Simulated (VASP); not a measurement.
# Ti6Ge (Fm-3m) in VASP: notebook

Ti6Ge is run at these levels: PBE; tasks: single point.

All numbers are computed with VASP 6.6.1; they aren't measurements. Logs are shortened: lines on timing, memory, paths and dates and some standing lists are left out, and cuts for length are marked.

## 1. The cell of the first run

The structure is cubic, space group Fm-3m (No. 225). Conventional cell: a = 7.929 Å, b = 7.929 Å, c = 7.929 Å, α = 90.00°, β = 90.00°, γ = 90.00°. Within 3.7 Å of Ti (site symmetry mmm) lie 8 Ti at 2.80 Å and 2 Ge at 2.80 Å. Ge (site symmetry m-3m) has 12 Ti at 2.80 Å within 3.7 Å.

The cell was generated, and may not be a known phase.

## 2. Single point, PBE

File INCAR:

```
  PREC = Accurate
  ENCUT = 620
  EDIFF = 1E-6
  ISMEAR = 0
  SIGMA = 0.1
  LREAL = False
  LASPH = True
  NELM = 300
  ALGO = All
  ISIF = 2
  LWAVE = False
  LCHARG = False
  GGA = PE
  NBANDS = 52
  GGA_COMPAT = False
  ISEARCH = 1
  KPAR = 4
```

File KPOINTS:

```
Automatic mesh
0
Gamma
  8 8 8
```

File POSCAR:

```
Ti6Ge
1.0
    0.0000000000      3.9645584826      3.9645584826
    3.9645584826      0.0000000000      3.9645584826
    3.9645584826      3.9645584826      0.0000000000
Ti Ge
6 1
Direct
    0.5000000000      0.0000000000      0.0000000000
    0.0000000000      0.5000000000      0.5000000000
    0.0000000000      0.5000000000      0.0000000000
    0.5000000000      0.0000000000      0.5000000000
    0.0000000000      0.0000000000      0.5000000000
    0.5000000000      0.5000000000      0.0000000000
    0.0000000000      0.0000000000      0.0000000000
```

Potentials or basis: VASP PAW PBE potentials, release 64 (Ti_sv, Ge_d).

On the command line:

```bash
$ cat potpaw_PBE.64/Ti_sv/POTCAR potpaw_PBE.64/Ge_d/POTCAR > POTCAR
$ mpirun -np 4 vasp_std > vasp.out
```

OUTCAR:

```text
PREC = Accurate
   ENCUT = 620
   EDIFF = 1E-6
   ISMEAR = 0
   LREAL = False
   LASPH = True
   NELM = 300
   ISIF = 2
   GGA = PE

 ion  position               nearest neighbor table
   1  0.500  0.000  0.000-   4 2.80   6 2.80   7 2.80   4 2.80   5 2.80   3 2.80   6 2.80   3 2.80
                             5 2.80   7 2.80
   2  0.000  0.500  0.500-   3 2.80   5 2.80   3 2.80   6 2.80   7 2.80   4 2.80   5 2.80   7 2.80
                             4 2.80   6 2.80
   3  0.000  0.500  0.000-   2 2.80   6 2.80   7 2.80   2 2.80   5 2.80   1 2.80   5 2.80   7 2.80
                             1 2.80   6 2.80
   4  0.500  0.000  0.500-   1 2.80   5 2.80   1 2.80   6 2.80   7 2.80   2 2.80   6 2.80   2 2.80
                             5 2.80   7 2.80
   5  0.000  0.000  0.500-   2 2.80   4 2.80   7 2.80   1 2.80   3 2.80   7 2.80   2 2.80   3 2.80
                             1 2.80   4 2.80
   6  0.500  0.500  0.000-   1 2.80   3 2.80   2 2.80   4 2.80   1 2.80   4 2.80   7 2.80   2 2.80
                             3 2.80   7 2.80
   7  0.000  0.000  0.000-   1 2.80   3 2.80   5 2.80   2 2.80   4 2.80   5 2.80   2 2.80   3 2.80
                             6 2.80   1 2.80   4 2.80   6 2.80

  LATTYP: Found a face centered cubic cell.
 ALAT       =     7.9291169652

  Lattice vectors:

 A1 = (   0.0000000000,   3.9645584826,   3.9645584826)
 A2 = (   3.9645584826,   0.0000000000,   3.9645584826)
 A3 = (   3.9645584826,   3.9645584826,   0.0000000000)

Analysis of symmetry for initial positions (statically):
=====================================================================
 Subroutine PRICEL returns:
 Original cell was already a primitive cell.

 Routine SETGRP: Setting up the symmetry group for a
 face centered cubic supercell.

 Subroutine GETGRP returns: Found 48 space group operations
 (whereof 48 operations were pure point group operations)
 out of a pool of 48 trial point group operations.

The static configuration has the point symmetry O_h .

Analysis of symmetry for dynamics (positions and initial velocities):
=====================================================================
 Subroutine PRICEL returns:
 Original cell was already a primitive cell.

 Routine SETGRP: Setting up the symmetry group for a
 face centered cubic supercell.

 Subroutine GETGRP returns: Found 48 space group operations
 (whereof 48 operations were pure point group operations)
 out of a pool of 48 trial point group operations.

The dynamic configuration has the point symmetry O_h .

 Subroutine INISYM returns: Found 48 space group operations
 (whereof 48 operations are pure point group operations),
 and found     1 'primitive' translations

----------------------------------------------------------------------------------------

                                     Primitive cell

  volume of cell :     124.6277

  direct lattice vectors                    reciprocal lattice vectors
     0.000000000  3.964558483  3.964558483    -0.126117448  0.126117448  0.126117448
     3.964558483  0.000000000  3.964558483     0.126117448 -0.126117448  0.126117448
     3.964558483  3.964558483  0.000000000     0.126117448  0.126117448 -0.126117448

  length of vectors
     5.606732375  5.606732375  5.606732375     0.218441828  0.218441828  0.218441828

  position of ions in fractional coordinates (direct lattice)
     0.500000000  0.000000000  0.000000000
     0.000000000  0.500000000  0.500000000
     0.000000000  0.500000000  0.000000000
     0.500000000  0.000000000  0.500000000
     0.000000000  0.000000000  0.500000000
     0.500000000  0.500000000  0.000000000
     0.000000000  0.000000000  0.000000000

  ion indices of the primitive-cell ions
   primitive index   ion index
                 1           1
                 2           2
                 3           3
                 4           4
                 5           5
                 6           6
                 7           7

----------------------------------------------------------------------------------------

 KPOINTS: Automatic mesh

Automatic generation of k-mesh.
 Grid dimensions read from file:
 generate k-points for:    8    8    8

 Generating k-lattice:

  Cartesian coordinates                     Fractional coordinates (reciprocal lattice)
    -0.015764681  0.015764681  0.015764681     0.125000000  0.000000000  0.000000000
     0.015764681 -0.015764681  0.015764681     0.000000000  0.125000000  0.000000000
     0.015764681  0.015764681 -0.015764681     0.000000000  0.000000000  0.125000000

  Length of vectors
     0.027305229  0.027305229  0.027305229

  Shift w.r.t. Gamma in fractional coordinates (k-lattice)
     0.000000000  0.000000000  0.000000000

 Subroutine IBZKPT returns following result:
 ===========================================

 Found     29 irreducible k-points:

 Following reciprocal coordinates:
            Coordinates               Weight
  0.000000  0.000000  0.000000      1.000000
  0.125000  0.000000  0.000000      8.000000
  0.250000  0.000000  0.000000      8.000000
  0.375000  0.000000  0.000000      8.000000
  0.500000  0.000000  0.000000      4.000000
  0.125000  0.125000  0.000000      6.000000
[... 16 lines left out ...]
  0.500000  0.250000  0.125000     48.000000
 -0.375000  0.250000  0.125000     24.000000
 [... further k-points ...]
   k-points           NKPTS =     29   k-points in BZ     NKDIM =     29   number of bands    NBANDS=     52
   number of dos      NEDOS =    301   number of ions     NIONS =      7
   total plane-waves  NPLWV = 110592
   dimension x,y,z NGX =    48 NGY =   48 NGZ =   48
   dimension x,y,z NGXF=    96 NGYF=   96 NGZF=   96
   ions per type =               6   1
   NGX,Y,Z   is equivalent  to a cutoff of  14.23, 14.23, 14.23 a.u.
   NGXF,Y,Z  is equivalent  to a cutoff of  28.47, 28.47, 28.47 a.u.
 SYSTEM =  unknown system
   PREC   = accura    normal or accurate (medium, high low for compatibility)
   ISTART =      0    job   : 0-new  1-cont  2-samecut
   ICHARG =      2    charge: 1-file 2-atom 10-const
   ISPIN  =      1    spin polarized calculation?
   LNONCOLLINEAR =      F non collinear calculations
   LSORBIT =      F    spin-orbit coupling
   LASPH  =      T    aspherical Exc in radial PAW
   ENCUT  =  620.0 eV  45.57 Ry    6.75 a.u.  11.38 11.38 11.38*2*pi/ulx,y,z
   NELM   =    300;   NELMIN=  2; NELMDL= -5     # of ELM steps
   EDIFF  = 0.1E-05   stopping-criterion for ELM
   LREAL  =      F    real-space projection
   EDIFFG = 0.1E-04   stopping-criterion for IOM
   NSW    =      0    number of steps for IOM
   IBRION =     -1    ionic relax: 0-MD 1-quasi-New 2-CG
   NFREE  =      0    steps in history (QN), initial steepest desc. (CG)
   ISIF   =      2    stress and relaxation
   ISYM   =      2    0-nonsym 1-usesym 2-fastsym
   POTIM  = 0.5000    time-step for ionic-motion
   TEBEG  =    0.0;   TEEND  =   0.0 temperature during run
   PSTRESS=    0.0 pullay stress
   NELECT =      86.0000    total number of electrons
   NUPDOWN=      -1.0000    fix difference up-down
   EMIN   =  10.00;   EMAX   =-10.00  energy-range for DOS
   EFERMI =   0.00;   METHOD = LEGACY
   ISMEAR =     0;   SIGMA  =   0.10  broadening in eV -4-tet -1-fermi 0-gaus
   EFERMI_NEDOS =   21; number of points for ismear=-14 and -15
   IALGO  =     58    algorithm
   IMIX   =      4    mixing-type and parameters
     AMIX     =   0.40;   BMIX     =  1.00
     AMIX_MAG =   1.60;   BMIX_MAG =  1.00
  volume/ion in A,a.u.               =      17.80       120.15
  Fermi-wavevector in a.u.,A,eV,Ry     =   1.446670  2.733810 28.475010  2.092854
  Thomas-Fermi vector in A             =   2.564712
   LORBIT       =      0    0 simple, 1 ext, 2 COOP (PROOUT), +10 PAW based schemes
   GGA     = PE    functional components
   LHFCALC =     F    Hartree Fock is set to
   AEXX    =    0.0000 exact exchange contribution
   IVDW    =     0    specifies the selected vdW correction
   LEPSILON=     F    determine dielectric tensor
   LRPA    =     F    only Hartree local field effects (RPA)
 non-spin polarized calculation
 Gauss-broadening in eV      SIGMA  =   0.10
  energy-cutoff  :      620.00
  volume of cell :      124.63
 maximum number of plane-waves:      4405
 NGX is ok and might be reduce to    48

 number of electron      85.9999980 magnetization

 Free energy of the ion-electron system (eV)
  ---------------------------------------------------
  ext. energy  EPLUGINS =         0.00000000
  ---------------------------------------------------
  free energy    TOTEN  =       -50.95687745 eV

  energy without entropy =      -50.90846531  energy(sigma->0) =      -50.93267138

 E-fermi :   7.6115     XC(G=0): -11.2979

 val. band max:        7.6041694630   @ k =   0.3750   0.2500   0.0000
 cond. band min:       7.6124049504   @ k =   0.5000   0.3750   0.1250
 fundamental gap:      0.0082354874
 Fermi energy:         7.6114707971

 k-point     1 :       0.0000    0.0000    0.0000
  band No.  band energies     occupation
      1     -48.9080      2.00000
      2     -48.7826      2.00000
      3     -48.7826      2.00000
      4     -48.7826      2.00000
      5     -48.7222      2.00000
      6     -48.7222      2.00000
[... 44 lines left out ...]
     51       9.9462      0.00000
     52      10.1590      0.00000

 k-point     2 :       0.1250    0.0000    0.0000
  band No.  band energies     occupation
      1     -48.9033      2.00000
      2     -48.7874      2.00000
      3     -48.7803      2.00000
      4     -48.7803      2.00000
      5     -48.7246      2.00000
      6     -48.7246      2.00000
[... 44 lines left out ...]
     51       9.9367      0.00000
     52      10.0862      0.00000
[... 1153 lines left out ...]
     51       9.6162      0.00000
     52       9.9938      0.00000

 k-point    24 :      -0.3750    0.2500    0.1250
  band No.  band energies     occupation
      1     -48.8381      2.00000
      2     -48.8380      2.00000
      3     -48.7703      2.00000
      4     -48.7703      2.00000
      5     -48.7426      2.00000
      6     -48.7426      2.00000
[... 44 lines left out ...]
     51       9.5473      0.00000
     52       9.9696      0.00000

 [... further k-points ...]

------------------------ aborting loop because EDIFF is reached ----------------------------------------

  FORCE on cell =-STRESS in cart. coord.  units (eV):
  Direction    XX          YY          ZZ          XY          YZ          ZX
  --------------------------------------------------------------------------------------
  -------------------------------------------------------------------------------------
  Total       -0.1212389     -0.1212389     -0.1212389      0.0000000      0.0000000     -0.0000000
  in kB       -1.5586117     -1.5586117     -1.5586117      0.0000000      0.0000000     -0.0000000
  external PRESSURE =      -1.5586117 kB  Pullay stress =       0.0000000 kB

 VOLUME and BASIS-vectors are now :
 -----------------------------------------------------------------------------
  energy-cutoff  :      620.00
  volume of cell :      124.63
      direct lattice vectors                 reciprocal lattice vectors
     0.000000000  3.964558483  3.964558483    -0.126117448  0.126117448  0.126117448
     3.964558483  0.000000000  3.964558483     0.126117448 -0.126117448  0.126117448
     3.964558483  3.964558483  0.000000000     0.126117448  0.126117448 -0.126117448

 POSITION                                       TOTAL-FORCE (eV/Angst)
 -----------------------------------------------------------------------------------
      0.00000      1.98228      1.98228        -0.000000     -0.000000      0.000000
      3.96456      1.98228      1.98228         0.000000      0.000000     -0.000000
      1.98228      0.00000      1.98228        -0.000000     -0.000000     -0.000000
      1.98228      3.96456      1.98228        -0.000000      0.000000      0.000000
      1.98228      1.98228      0.00000         0.000000     -0.000000     -0.000000
      1.98228      1.98228      3.96456        -0.000000     -0.000000     -0.000000
      0.00000      0.00000      0.00000        -0.000000     -0.000000      0.000000
 -----------------------------------------------------------------------------------
    total drift:                                0.000000      0.000000     -0.000000

  FREE ENERGIE OF THE ION-ELECTRON SYSTEM (eV)
  ---------------------------------------------------
  free  energy   TOTEN  =       -50.9568774544 eV

  energy  without entropy=      -50.9084645050  energy(sigma->0) =      -50.93267098
```

Wall time 1.9 min (4 MPI ranks of Intel Xeon 6975P-C (Granite Rapids), shared host); peak memory 0.63 GiB.

What came out:

```yaml
Free_energy: -50.9569 eV
Pressure: -0.2 GPa
Band_gap_on_the_k_mesh: zero (bands 43 and 44 overlap by 0.27 eV)
```

(Part 1 of 2 ends here.)
